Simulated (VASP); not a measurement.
# Nb in VASP: single point with r2SCAN

Aim: the single point of Nb with r2SCAN.

Everything below comes from runs of VASP 6.6.1. Logs are shortened: lines on timing, memory, paths and dates and some standing lists are left out, and cuts for length are marked.

## 1. The cell of the first run

The typed cell holds 1 atom: a = 2.908 Å, b = 2.908 Å, c = 3.358 Å, α = 54.73°, β = 54.73°, γ = 70.53°.

## 2. Single point, r2SCAN

Contents of POSCAR:

```
Nb
1.0
    0.0000000000      2.3741267449      1.6785076087
    2.3741267449      0.0000000000      1.6785076087
    2.3741267449      2.3741267449      0.0000000000
Nb
1
Direct
    0.0000000000      0.0000000000      0.0000000000
```

Contents of INCAR.step1:

```
ALGO = Normal ; EDIFF = 1E-4
ENCUT = 520 ; GGA = PE
ISMEAR = 0 ; LASPH = T
LCHARG = F ; LREAL = F
LWAVE = T ; NBANDS = 12
NELM = 100 ; PREC = Accurate
SIGMA = 0.15
```

Contents of INCAR.step2:

```
ALGO = Normal ; EDIFF = 1E-6
ENCUT = 520 ; ISIF = 2
ISMEAR = 0 ; ISTART = 1
LASPH = T ; LCHARG = T
LELF = T ; LMIXTAU = T
LREAL = F ; LVHAR = T
LWAVE = F ; METAGGA = R2SCAN
NBANDS = 12 ; NELM = 100
PREC = Accurate ; SIGMA = 0.15
```

Contents of KPOINTS:

```
k-points
0
Gamma
  22 22 22
```

Potentials or basis: VASP PAW PBE potentials, release 64 (Nb_sv).

Launch:

```
$ cat potpaw_PBE.64/Nb_sv/POTCAR > POTCAR
$ cp INCAR.step1 INCAR
$ mpirun -np 1 vasp_std > vasp.out
$ cp INCAR.step2 INCAR
$ mpirun -np 1 vasp_std > vasp.out
```

OUTCAR:

```text
EDIFF = 1E-6
   ENCUT = 520
   ISIF = 2
   ISMEAR = 0
   ISTART = 1
   LASPH = T
   LREAL = F
   METAGGA = R2SCAN
   NELM = 100
   PREC = Accurate

 ion  position               nearest neighbor table
   1  0.000  0.000  0.000-

  LATTYP: Found a body centered tetragonal cell.
 ALAT       =     3.3575222414
 C/A-ratio  =     0.9998489886

  Lattice vectors:

 A1 = (   0.0000000000,  -2.3741267449,  -1.6785076087)
 A2 = (   0.0000000000,   2.3741267449,  -1.6785076087)
 A3 = (   2.3741267449,   0.0000000000,   1.6785076087)

Analysis of symmetry for initial positions (statically):
=====================================================================
 Subroutine PRICEL returns:
 Original cell was already a primitive cell.

 Routine SETGRP: Setting up the symmetry group for a
 body centered tetragonal supercell.

 Subroutine GETGRP returns: Found 16 space group operations
 (whereof 16 operations were pure point group operations)
 out of a pool of 16 trial point group operations.

The static configuration has the point symmetry D_4h.

Analysis of symmetry for dynamics (positions and initial velocities):
=====================================================================
 Subroutine PRICEL returns:
 Original cell was already a primitive cell.

 Routine SETGRP: Setting up the symmetry group for a
 body centered tetragonal supercell.

 Subroutine GETGRP returns: Found 16 space group operations
 (whereof 16 operations were pure point group operations)
 out of a pool of 16 trial point group operations.

The dynamic configuration has the point symmetry D_4h.

 Subroutine INISYM returns: Found 16 space group operations
 (whereof 16 operations are pure point group operations),
 and found     1 'primitive' translations

----------------------------------------------------------------------------------------

                                     Primitive cell

  volume of cell :      18.9217

  direct lattice vectors                    reciprocal lattice vectors
     0.000000000  2.374126745  1.678507609    -0.210603752  0.210603752  0.297883666
     2.374126745  0.000000000  1.678507609     0.210603752 -0.210603752  0.297883666
     2.374126745  2.374126745  0.000000000     0.210603752  0.210603752 -0.297883666

  length of vectors
     2.907553197  2.907553197  3.357522241     0.421239313  0.421239313  0.421239313

  position of ions in fractional coordinates (direct lattice)
     0.000000000  0.000000000  0.000000000

  ion indices of the primitive-cell ions
   primitive index   ion index
                 1           1

----------------------------------------------------------------------------------------

 KPOINTS: k-points

Automatic generation of k-mesh.
 Grid dimensions read from file:
 generate k-points for:   22   22   22

 Generating k-lattice:

  Cartesian coordinates                     Fractional coordinates (reciprocal lattice)
    -0.009572898  0.009572898  0.013540167     0.045454545  0.000000000  0.000000000
     0.009572898 -0.009572898  0.013540167     0.000000000  0.045454545  0.000000000
     0.009572898  0.009572898 -0.013540167     0.000000000  0.000000000  0.045454545

  Length of vectors
     0.019147242  0.019147242  0.019147242

  Shift w.r.t. Gamma in fractional coordinates (k-lattice)
     0.000000000  0.000000000  0.000000000

 Subroutine IBZKPT returns following result:
 ===========================================

 Found    834 irreducible k-points:

 Following reciprocal coordinates:
            Coordinates               Weight
  0.000000  0.000000  0.000000      1.000000
  0.045455  0.000000  0.000000      8.000000
  0.090909  0.000000  0.000000      8.000000
  0.136364  0.000000  0.000000      8.000000
  0.181818  0.000000  0.000000      8.000000
  0.227273 -0.000000  0.000000      8.000000
[... 16 lines left out ...]
  0.500000  0.045455  0.000000      8.000000
 -0.454545  0.045455  0.000000      8.000000
 [... further k-points ...]
   k-points           NKPTS =    834   k-points in BZ     NKDIM =    834   number of bands    NBANDS=     12
   number of dos      NEDOS =    301   number of ions     NIONS =      1
   total plane-waves  NPLWV =  16128
   dimension x,y,z NGX =    24 NGY =   24 NGZ =   28
   dimension x,y,z NGXF=    48 NGYF=   48 NGZF=   56
   ions per type =               1
   NGX,Y,Z   is equivalent  to a cutoff of  13.72, 13.72, 13.86 a.u.
   NGXF,Y,Z  is equivalent  to a cutoff of  27.45, 27.45, 27.73 a.u.
 SYSTEM =  unknown system
   PREC   = accura    normal or accurate (medium, high low for compatibility)
   ISTART =      1    job   : 0-new  1-cont  2-samecut
   ICHARG =      0    charge: 1-file 2-atom 10-const
   ISPIN  =      1    spin polarized calculation?
   LNONCOLLINEAR =      F non collinear calculations
   LSORBIT =      F    spin-orbit coupling
   LASPH  =      T    aspherical Exc in radial PAW
   ENCUT  =  520.0 eV  38.22 Ry    6.18 a.u.   5.41  5.41  6.24*2*pi/ulx,y,z
   NELM   =    100;   NELMIN=  2; NELMDL=  0     # of ELM steps
   EDIFF  = 0.1E-05   stopping-criterion for ELM
   LREAL  =      F    real-space projection
   EDIFFG = 0.1E-04   stopping-criterion for IOM
   NSW    =      0    number of steps for IOM
   IBRION =     -1    ionic relax: 0-MD 1-quasi-New 2-CG
   NFREE  =      0    steps in history (QN), initial steepest desc. (CG)
   ISIF   =      2    stress and relaxation
   ISYM   =      2    0-nonsym 1-usesym 2-fastsym
   POTIM  = 0.5000    time-step for ionic-motion
   TEBEG  =    0.0;   TEEND  =   0.0 temperature during run
   PSTRESS=    0.0 pullay stress
   NELECT =      13.0000    total number of electrons
   NUPDOWN=      -1.0000    fix difference up-down
   EMIN   =  10.00;   EMAX   =-10.00  energy-range for DOS
   EFERMI =   0.00;   METHOD = LEGACY
   ISMEAR =     0;   SIGMA  =   0.15  broadening in eV -4-tet -1-fermi 0-gaus
   EFERMI_NEDOS =   21; number of points for ismear=-14 and -15
   IALGO  =     38    algorithm
   IMIX   =      4    mixing-type and parameters
     AMIX     =   0.40;   BMIX     =  1.00
     AMIX_MAG =   1.60;   BMIX_MAG =  1.00
  volume/ion in A,a.u.               =      18.92       127.69
  Fermi-wavevector in a.u.,A,eV,Ry     =   1.444560  2.729823 28.392005  2.086754
  Thomas-Fermi vector in A             =   2.562841
   LORBIT       =      0    0 simple, 1 ext, 2 COOP (PROOUT), +10 PAW based schemes
   METAGGA = R2SCAN    functional components
   LHFCALC =     F    Hartree Fock is set to
   AEXX    =    0.0000 exact exchange contribution
   IVDW    =     0    specifies the selected vdW correction
   LEPSILON=     F    determine dielectric tensor
   LRPA    =     F    only Hartree local field effects (RPA)
 non-spin polarized calculation
 Gauss-broadening in eV      SIGMA  =   0.15
  energy-cutoff  :      520.00
  volume of cell :       18.92
 maximum number of plane-waves:       531
 NGX is ok and might be reduce to    24

 number of electron      12.9999999 magnetization

 Free energy of the ion-electron system (eV)
  ---------------------------------------------------
  ext. energy  EPLUGINS =         0.00000000
  ---------------------------------------------------
  free energy    TOTEN  =       -24.82786409 eV

  energy without entropy =      -24.81086388  energy(sigma->0) =      -24.81936398

 E-fermi :  10.4614     XC(G=0): -13.3425

 val. band max:       10.4593458591   @ k =  -0.3182   0.0000   0.1818
 cond. band min:      10.4650644389   @ k =   0.3182   0.1818   0.0455
 fundamental gap:      0.0057185798
 Fermi energy:        10.4614125464

 k-point     1 :       0.0000    0.0000    0.0000
  band No.  band energies     occupation
      1     -45.7656      2.00000
      2     -20.4074      2.00000
      3     -20.4074      2.00000
      4     -20.4074      2.00000
      5       4.2627      2.00000
      6      10.9149      0.00002
      7      10.9167      0.00002
      8      10.9167      0.00002
      9      13.8775      0.00000
     10      13.8798      0.00000
     11      25.1959      0.00000
     12      25.1959      0.00000

 k-point     2 :       0.0455    0.0000    0.0000
  band No.  band energies     occupation
      1     -45.7613      2.00000
      2     -20.4344      2.00000
      3     -20.4156      2.00000
      4     -20.4076      2.00000
      5       4.3481      2.00000
      6      10.8629      0.00015
      7      10.9041      0.00003
      8      10.9956      0.00000
      9      13.7959      0.00000
     10      13.8778      0.00000
     11      25.2662      0.00000
     12      25.3446      0.00000

 k-point     3 :       0.0909    0.0000    0.0000
  band No.  band energies     occupation
      1     -45.7484      2.00000
      2     -20.5128      2.00000
      3     -20.4394      2.00000
      4     -20.4082      2.00000
      5       4.5973      2.00000
      6      10.7126      0.01787
      7      10.8557      0.00020
      8      11.2332      0.00000
      9      13.5939      0.00000
     10      13.8797      0.00000
     11      25.4467      0.00000
     12      25.7767      0.00000
[... 286 lines left out ...]
 k-point    23 :       0.5000    0.0455    0.0000
  band No.  band energies     occupation
      1     -45.5417      2.00000
      2     -21.6417      2.00000
      3     -20.8079      2.00000
      4     -20.4358      2.00000
      5       6.8335      2.00000
      6       8.9806      2.00000
      7      12.0892      0.00000
      8      13.6868      0.00000
      9      14.9432      0.00000
     10      16.7002      0.00000
     11      22.3163      0.00000
     12      22.7721      0.00000

 k-point    24 :      -0.4545    0.0455    0.0000
  band No.  band energies     occupation
      1     -45.5463      2.00000
      2     -21.6184      2.00000
      3     -20.8002      2.00000
      4     -20.4357      2.00000
      5       6.8542      2.00000
      6       9.0130      2.00000
      7      11.9077      0.00000
      8      13.7045      0.00000
      9      14.8601      0.00000
     10      16.4935      0.00000
     11      22.5139      0.00000
     12      22.9331      0.00000

 [... further k-points ...]
[... 5 lines left out ...]
  --------------------------------------------------------------------------------------
  -------------------------------------------------------------------------------------
  Total       -0.9434977     -0.9434977     -0.9417528      0.0000000      0.0000000     -0.0000000
  in kB      -79.8896151    -79.8896151    -79.7418665      0.0000000      0.0000000     -0.0000000
  external PRESSURE =     -79.8403656 kB  Pullay stress =       0.0000000 kB

 VOLUME and BASIS-vectors are now :
 -----------------------------------------------------------------------------
  energy-cutoff  :      520.00
  volume of cell :       18.92
      direct lattice vectors                 reciprocal lattice vectors
     0.000000000  2.374126745  1.678507609    -0.210603752  0.210603752  0.297883666
     2.374126745  0.000000000  1.678507609     0.210603752 -0.210603752  0.297883666
     2.374126745  2.374126745  0.000000000     0.210603752  0.210603752 -0.297883666

 POSITION                                       TOTAL-FORCE (eV/Angst)
 -----------------------------------------------------------------------------------
      0.00000      0.00000      0.00000        -0.000000      0.000000      0.000000
 -----------------------------------------------------------------------------------
    total drift:                               -0.000000     -0.000000      0.000000

  FREE ENERGIE OF THE ION-ELECTRON SYSTEM (eV)
  ---------------------------------------------------
  free  energy   TOTEN  =       -24.8278640864 eV

  energy  without entropy=      -24.8108638758  energy(sigma->0) =      -24.81936398
```

Wall time 10 min (1 thread of Intel Xeon 6975P-C (Granite Rapids), shared host); peak memory 0.3 GiB.

What came out:

- Free energy: -24.8279 eV
- Pressure: -8.0 GPa
- Band gap on the k mesh: zero (an odd number of electrons rules out a gap without spin polarisation)

Levels at points of the mesh, in eV from the Fermi level:
| k point | band 4 | band 5 | band 6 | band 7 | band 8 | band 9 | band 10 | band 11 |
| --- | --- | --- | --- | --- | --- | --- | --- | --- |
| (0.00, 0.00, 0.00) | -30.87 | -6.20 | 0.45 | 0.46 | 0.46 | 3.42 | 3.42 | 14.73 |
| (0.50, 0.00, 0.00) | -30.88 | -3.70 | -1.57 | 2.01 | 3.40 | 4.09 | 6.25 | 11.92 |
| (0.50, 0.50, 0.00) | -31.72 | -3.60 | -3.59 | 5.52 | 5.52 | 5.52 | 9.09 | 9.09 |
| (0.50, 0.00, 0.50) | -30.88 | -3.70 | -1.56 | 2.01 | 3.40 | 4.09 | 6.25 | 11.92 |

Caveat: the cell stands under tension; the PAW data sets were made with another functional, which shifts forces and pressure a little.
